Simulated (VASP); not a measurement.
# Se (R-3) in VASP: notebook

Runs on Se. Level: PBE+D3(BJ). Tasks: single point.

Program: VASP 6.6.1. These are calculated values, not measurements. Logs are shortened: lines on timing, memory, paths and dates and some standing lists are left out, and cuts for length are marked.

## 1. The cell of the first run

Symmetry: R-3, No. 148, trigonal system. The conventional cell has a = 10.869 Å, b = 10.869 Å, c = 4.429 Å, α = 90.00°, β = 90.00°, γ = 120.00°. Se (site symmetry 1) has 5 Se at 2.43 to 3.24 Å within 3.3 Å.

## 2. Single point, PBE+D3(BJ)

The input, INCAR:

```
SYSTEM = Se
PREC = Accurate ; ENCUT = 520
EDIFF = 1E-6 ; ISMEAR = 0
SIGMA = 0.02 ; LREAL = .False.
LASPH = .True. ; NELM = 100
ALGO = Normal ; ISIF = 2
LWAVE = .False. ; LCHARG = .False.
GGA = PE ; IVDW = 12
NBANDS = 27
```

The input, KPOINTS:

```
regular mesh
0
Gamma
  9 9 9
  0 0 0
```

The input, POSCAR:

```
Se
1.0
    5.4346133951      3.1376755066      1.4764701408
   -5.4346133951      3.1376755066      1.4764701408
    0.0000000000     -6.2753510132      1.4764701409
Se
6
Direct
    0.3036874235      0.1690002661      0.9159102089
    0.9159102089      0.3036874235      0.1690002661
    0.1690002661      0.9159102089      0.3036874235
    0.6963125765      0.8309997339      0.0840897911
    0.0840897911      0.6963125765      0.8309997339
    0.8309997339      0.0840897911      0.6963125765
```

Potentials or basis: VASP PAW PBE potentials, release 64 (Se).

On the command line:

```
$ cat potpaw_PBE.64/Se/POTCAR > POTCAR
$ mpirun -np 1 vasp_std > vasp.out
```

OUTCAR:

```text
SYSTEM = Se
   PREC = Accurate
   ENCUT = 520
   EDIFF = 1E-6
   ISMEAR = 0
   LREAL = .False.
   LASPH = .True.
   NELM = 100
   ISIF = 2
   GGA = PE
   IVDW = 12
 IVDW          = 12

 ion  position               nearest neighbor table
   1  0.304  0.169  0.916-   5 2.43   6 2.43
   2  0.916  0.304  0.169-   4 2.43   6 2.43
   3  0.169  0.916  0.304-   4 2.43   5 2.43
   4  0.696  0.831  0.084-   2 2.43   3 2.43
   5  0.084  0.696  0.831-   1 2.43   3 2.43
   6  0.831  0.084  0.696-   1 2.43   2 2.43

  LATTYP: Found a trigonal (rhomboedric) cell.
 ALAT       =     6.4467041514
 COS(alpha) =    -0.4213198615

  Lattice vectors:

 A1 = (   5.4346133951,   3.1376755066,   1.4764701408)
 A2 = (  -5.4346133951,   3.1376755066,   1.4764701408)
 A3 = (   0.0000000000,  -6.2753510132,   1.4764701409)

Analysis of symmetry for initial positions (statically):
=====================================================================
 Subroutine PRICEL returns:
 Original cell was already a primitive cell.

 Routine SETGRP: Setting up the symmetry group for a
 trigonal (rhombohedral) supercell.

 Subroutine GETGRP returns: Found  6 space group operations
 (whereof  6 operations were pure point group operations)
 out of a pool of 12 trial point group operations.

The static configuration has the point symmetry S_6 .

Analysis of symmetry for dynamics (positions and initial velocities):
=====================================================================
 Subroutine PRICEL returns:
 Original cell was already a primitive cell.

 Routine SETGRP: Setting up the symmetry group for a
 trigonal (rhombohedral) supercell.

 Subroutine GETGRP returns: Found  6 space group operations
 (whereof  6 operations were pure point group operations)
 out of a pool of 12 trial point group operations.

The dynamic configuration has the point symmetry S_6 .

 Subroutine INISYM returns: Found  6 space group operations
 (whereof  6 operations are pure point group operations),
 and found     1 'primitive' translations

----------------------------------------------------------------------------------------

                                     Primitive cell

  volume of cell :     151.0611

  direct lattice vectors                    reciprocal lattice vectors
     5.434613395  3.137675507  1.476470141     0.092002865  0.053117879  0.225763681
    -5.434613395  3.137675507  1.476470141    -0.092002865  0.053117879  0.225763681
     0.000000000 -6.275351013  1.476470141     0.000000000 -0.106235757  0.225763681

  length of vectors
     6.446704151  6.446704151  6.446704151     0.249510071  0.249510071  0.249510071

  position of ions in fractional coordinates (direct lattice)
     0.303687424  0.169000266  0.915910209
     0.915910209  0.303687424  0.169000266
     0.169000266  0.915910209  0.303687424
     0.696312576  0.830999734  0.084089791
     0.084089791  0.696312576  0.830999734
     0.830999734  0.084089791  0.696312576

  ion indices of the primitive-cell ions
   primitive index   ion index
                 1           1
                 2           2
                 3           3
                 4           4
                 5           5
                 6           6

----------------------------------------------------------------------------------------

 KPOINTS: regular mesh

Automatic generation of k-mesh.
 Grid dimensions read from file:
 generate k-points for:    9    9    9

 Generating k-lattice:

  Cartesian coordinates                     Fractional coordinates (reciprocal lattice)
     0.010222541  0.005901987  0.025084853     0.111111111  0.000000000 -0.000000000
    -0.010222541  0.005901987  0.025084853     0.000000000  0.111111111 -0.000000000
     0.000000000 -0.011803973  0.025084853     0.000000000  0.000000000  0.111111111

  Length of vectors
     0.027723341  0.027723341  0.027723341

  Shift w.r.t. Gamma in fractional coordinates (k-lattice)
     0.000000000  0.000000000  0.000000000

 Subroutine IBZKPT returns following result:
 ===========================================

 Found    125 irreducible k-points:

 Following reciprocal coordinates:
            Coordinates               Weight
  0.000000  0.000000  0.000000      1.000000
  0.111111 -0.000000 -0.000000      6.000000
  0.222222  0.000000 -0.000000      6.000000
  0.333333  0.000000  0.000000      6.000000
  0.444444  0.000000 -0.000000      6.000000
  0.111111  0.111111 -0.000000      6.000000
[... 16 lines left out ...]
  0.444444  0.222222  0.000000      6.000000
 -0.444444 -0.000000 -0.222222      6.000000
 [... further k-points ...]
   k-points           NKPTS =    125   k-points in BZ     NKDIM =    125   number of bands    NBANDS=     27
   number of dos      NEDOS =    301   number of ions     NIONS =      6
   total plane-waves  NPLWV = 110592
   dimension x,y,z NGX =    48 NGY =   48 NGZ =   48
   dimension x,y,z NGXF=    96 NGYF=   96 NGZF=   96
   ions per type =               6
   NGX,Y,Z   is equivalent  to a cutoff of  12.38, 12.38, 12.38 a.u.
   NGXF,Y,Z  is equivalent  to a cutoff of  24.76, 24.76, 24.76 a.u.
 SYSTEM =  Se
   PREC   = accura    normal or accurate (medium, high low for compatibility)
   ISTART =      0    job   : 0-new  1-cont  2-samecut
   ICHARG =      2    charge: 1-file 2-atom 10-const
   ISPIN  =      1    spin polarized calculation?
   LNONCOLLINEAR =      F non collinear calculations
   LSORBIT =      F    spin-orbit coupling
   LASPH  =      T    aspherical Exc in radial PAW
   ENCUT  =  520.0 eV  38.22 Ry    6.18 a.u.  11.99 11.99 11.99*2*pi/ulx,y,z
   NELM   =    100;   NELMIN=  2; NELMDL= -5     # of ELM steps
   EDIFF  = 0.1E-05   stopping-criterion for ELM
   LREAL  =      F    real-space projection
   EDIFFG = 0.1E-04   stopping-criterion for IOM
   NSW    =      0    number of steps for IOM
   IBRION =     -1    ionic relax: 0-MD 1-quasi-New 2-CG
   NFREE  =      0    steps in history (QN), initial steepest desc. (CG)
   ISIF   =      2    stress and relaxation
   ISYM   =      2    0-nonsym 1-usesym 2-fastsym
   POTIM  = 0.5000    time-step for ionic-motion
   TEBEG  =    0.0;   TEEND  =   0.0 temperature during run
   PSTRESS=    0.0 pullay stress
   NELECT =      36.0000    total number of electrons
   NUPDOWN=      -1.0000    fix difference up-down
   EMIN   =  10.00;   EMAX   =-10.00  energy-range for DOS
   EFERMI =   0.00;   METHOD = LEGACY
   ISMEAR =     0;   SIGMA  =   0.02  broadening in eV -4-tet -1-fermi 0-gaus
   EFERMI_NEDOS =   21; number of points for ismear=-14 and -15
   IALGO  =     38    algorithm
   IMIX   =      4    mixing-type and parameters
     AMIX     =   0.40;   BMIX     =  1.00
     AMIX_MAG =   1.60;   BMIX_MAG =  1.00
  volume/ion in A,a.u.               =      25.18       169.90
  Fermi-wavevector in a.u.,A,eV,Ry     =   1.014982  1.918037 14.016551  1.030187
  Thomas-Fermi vector in A             =   2.148241
   LORBIT       =      0    0 simple, 1 ext, 2 COOP (PROOUT), +10 PAW based schemes
   GGA     = PE    functional components
   LHFCALC =     F    Hartree Fock is set to
   AEXX    =    0.0000 exact exchange contribution
   IVDW    =    12    specifies the selected vdW correction
   LEPSILON=     F    determine dielectric tensor
   LRPA    =     F    only Hartree local field effects (RPA)
 non-spin polarized calculation
 Gauss-broadening in eV      SIGMA  =   0.02
  energy-cutoff  :      520.00
  volume of cell :      151.06
 maximum number of plane-waves:      4089
   NGX = 23   NGY = 23   NGZ = 23

 number of electron      35.9999999 magnetization

 Free energy of the ion-electron system (eV)
  ---------------------------------------------------
  ext. energy  EPLUGINS =         0.00000000
  ---------------------------------------------------
  free energy    TOTEN  =       -20.66646117 eV

  energy without entropy =      -20.66646117  energy(sigma->0) =      -20.66646117

 E-fermi :   3.1999     XC(G=0):  -9.2615

 val. band max:        3.1141765524   @ k =   0.3333   0.1111   0.0000
 cond. band min:       4.0986433836   @ k =  -0.2222   0.2222   0.1111
 fundamental gap:      0.9844668312
 Fermi energy:         3.1999341192

 k-point     1 :       0.0000    0.0000    0.0000
  band No.  band energies     occupation
      1     -12.6331      2.00000
      2     -10.4848      2.00000
      3     -10.4848      2.00000
      4      -8.7782      2.00000
      5      -8.7782      2.00000
      6      -7.7561      2.00000
[... 19 lines left out ...]
     26       9.3458      0.00000
     27       9.9665      0.00000

 k-point     2 :       0.1111   -0.0000   -0.0000
  band No.  band energies     occupation
      1     -12.5817      2.00000
      2     -10.5445      2.00000
      3     -10.4977      2.00000
      4      -8.8131      2.00000
      5      -8.7045      2.00000
      6      -7.7245      2.00000
[... 19 lines left out ...]
     26       9.5267      0.00000
     27       9.8224      0.00000

 k-point     3 :       0.2222    0.0000   -0.0000
  band No.  band energies     occupation
      1     -12.4379      2.00000
      2     -10.6955      2.00000
      3     -10.5326      2.00000
      4      -8.8844      2.00000
      5      -8.5240      2.00000
      6      -7.6819      2.00000
[... 19 lines left out ...]
     26       9.9100      0.00000
     27      10.0063      0.00000

 k-point     4 :       0.3333    0.0000    0.0000
  band No.  band energies     occupation
      1     -12.2385      2.00000
      2     -10.8854      2.00000
      3     -10.5755      2.00000
      4      -8.9459      2.00000
      5      -8.3174      2.00000
      6      -7.6940      2.00000
[... 19 lines left out ...]
     26      10.1949      0.00000
     27      10.5257      0.00000

 k-point     5 :       0.4444    0.0000   -0.0000
  band No.  band energies     occupation
      1     -12.0693      2.00000
      2     -11.0410      2.00000
      3     -10.6050      2.00000
      4      -8.9786      2.00000
      5      -8.1679      2.00000
      6      -7.7429      2.00000
[... 19 lines left out ...]
     26      10.6736      0.00000
     27      10.9518      0.00000

 k-point     6 :       0.1111    0.1111   -0.0000
  band No.  band energies     occupation
      1     -12.4770      2.00000
      2     -10.5899      2.00000
      3     -10.5401      2.00000
      4      -8.7631      2.00000
      5      -8.6459      2.00000
      6      -7.7631      2.00000
[... 444 lines left out ...]
      1     -11.9886      2.00000
      2     -11.0708      2.00000
      3     -10.7520      2.00000
      4      -8.8260      2.00000
      5      -8.3843      2.00000
      6      -7.5691      2.00000
[... 19 lines left out ...]
     26      10.4796      0.00000
     27      11.0727      0.00000

 k-point    22 :      -0.3333   -0.0000   -0.2222
  band No.  band energies     occupation
      1     -11.9875      2.00000
      2     -11.0811      2.00000
      3     -10.7419      2.00000
      4      -8.7875      2.00000
      5      -8.4475      2.00000
      6      -7.5444      2.00000
[... 19 lines left out ...]
     26      10.6019      0.00000
     27      11.2749      0.00000

 k-point    23 :       0.4444    0.2222    0.0000
  band No.  band energies     occupation
      1     -11.9903      2.00000
      2     -11.1729      2.00000
      3     -10.7683      2.00000
      4      -8.9625      2.00000
      5      -8.2179      2.00000
      6      -7.4912      2.00000
[... 19 lines left out ...]
     26       9.8281      0.00000
     27      10.7197      0.00000

 k-point    24 :      -0.4444   -0.0000   -0.2222
  band No.  band energies     occupation
      1     -11.9833      2.00000
      2     -11.2157      2.00000
      3     -10.7271      2.00000
      4      -8.8554      2.00000
      5      -8.4364      2.00000
      6      -7.3785      2.00000
[... 19 lines left out ...]
     26      10.1546      0.00000
     27      10.4842      0.00000

 [... further k-points ...]

------------------------ aborting loop because EDIFF is reached ----------------------------------------

 Edisp (eV)   -2.06107

 E8    (eV) :    -0.8488

  FORCE on cell =-STRESS in cart. coord.  units (eV):
  Direction    XX          YY          ZZ          XY          YZ          ZX
  --------------------------------------------------------------------------------------
  -------------------------------------------------------------------------------------
  Total       0.10311     0.10311     0.06857     0.00000    -0.00000     0.00000
  in kB       1.09357     1.09357     0.72731     0.00001    -0.00000     0.00000
  external pressure =        0.97 kB  Pullay stress =        0.00 kB

 VOLUME and BASIS-vectors are now :
 -----------------------------------------------------------------------------
  energy-cutoff  :      520.00
  volume of cell :      151.06
      direct lattice vectors                 reciprocal lattice vectors
     5.434613395  3.137675507  1.476470141     0.092002865  0.053117879  0.225763681
    -5.434613395  3.137675507  1.476470141    -0.092002865  0.053117879  0.225763681
     0.000000000 -6.275351013  1.476470141     0.000000000 -0.106235757  0.225763681

 POSITION                                       TOTAL-FORCE (eV/Angst)
 -----------------------------------------------------------------------------------
      0.73197     -4.26452      2.05022         0.004628      0.013569      0.018551
      3.32719      2.76617      2.05022        -0.014065     -0.002777      0.018551
     -4.05917      1.49835      2.05022         0.009437     -0.010792      0.018551
     -0.73197      4.26452      2.37919        -0.004628     -0.013569     -0.018551
     -3.32719     -2.76617      2.37919         0.014065      0.002777     -0.018551
      4.05917     -1.49835      2.37919        -0.009437      0.010792     -0.018551
 -----------------------------------------------------------------------------------
    total drift:                               -0.000000      0.000000     -0.000000

  FREE ENERGIE OF THE ION-ELECTRON SYSTEM (eV)
  ---------------------------------------------------
  free  energy   TOTEN  =       -22.7275326894 eV

  energy  without entropy=      -22.7275326894  energy(sigma->0) =      -22.72753269
```

It took 3.3 min on 1 thread of Intel Xeon 6975P-C (Granite Rapids), shared host; peak memory 0.55 GiB.

What came out:

| Quantity | Value |
| --- | --- |
| Free energy | -22.7275 eV |
| Pressure | 0.1 GPa |
| Largest force | 0.023 eV/Å |
| Band gap on the k mesh | 0.98 eV (least direct gap 1.05 eV) |
| Dispersion energy per atom | -0.344 eV |

Forces on the atoms (eV/Å):
```
Se   0.005  0.014  0.019
Se  -0.014 -0.003  0.019
Se   0.009 -0.011  0.019
Se  -0.005 -0.014 -0.019
Se   0.014  0.003 -0.019
Se  -0.009  0.011 -0.019
```

Levels at points of the mesh, in eV from the valence-band top:
```
           k point  band 16  band 17  band 18  band 19  band 20  band 21
(0.00, 0.00, 0.00)    -0.90    -0.55    -0.55     1.99     1.99     2.37
```

A k mesh can miss the band edges. PBE gaps usually lie below the measured ones, often by a third to a half.

## 3. Single point, PBE+D3(BJ)

The input, INCAR:

```
SYSTEM = Se
  PREC = Accurate
  ENCUT = 520
  EDIFF = 1E-6
  ISMEAR = 0
  SIGMA = 0.02
  LREAL = .FALSE.
  LASPH = .TRUE.
  NELM = 100
  ALGO = Normal
  ISIF = 2
  LWAVE = .FALSE.
  LCHARG = .TRUE.
  GGA = PE
  IVDW = 12
  LELF = .TRUE.
  LVHAR = .TRUE.
  NBANDS = 27
```

The input, KPOINTS:

```
regular mesh
0
G
  9 9 9
  0 0 0
```

POSCAR is that of step 2.

Potentials or basis: VASP PAW PBE potentials, release 64 (Se).

On the command line:

```
$ cat potpaw_PBE.64/Se/POTCAR > POTCAR
$ mpirun -np 1 vasp_std > vasp.out
```

Run time: 4 min. Hardware: 1 thread of Intel Xeon 6975P-C (Granite Rapids), shared host; peak memory 0.56 GiB.

The run converged. Its results:

- Free energy: -22.7275 eV
- Pressure: 0.1 GPa
- Largest force: 0.023 eV/Å
- Band gap on the k mesh: 0.98 eV (least direct gap 1.05 eV)
- Dispersion energy per atom: -0.344 eV

Forces in eV/Å, atoms in the order of the input:
```
Se   0.005  0.014  0.019
Se  -0.014 -0.003  0.019
Se   0.009 -0.011  0.019
Se  -0.005 -0.014 -0.019
Se   0.014  0.003 -0.019
Se  -0.009  0.011 -0.019
```

Levels at points of the mesh, in eV from the valence-band top:
```
           k point  band 15  band 16  band 17  band 18  band 19  band 20  band 21  band 22
(0.00, 0.00, 0.00)    -0.90    -0.90    -0.55    -0.55     1.99     1.99     2.37     2.57
```
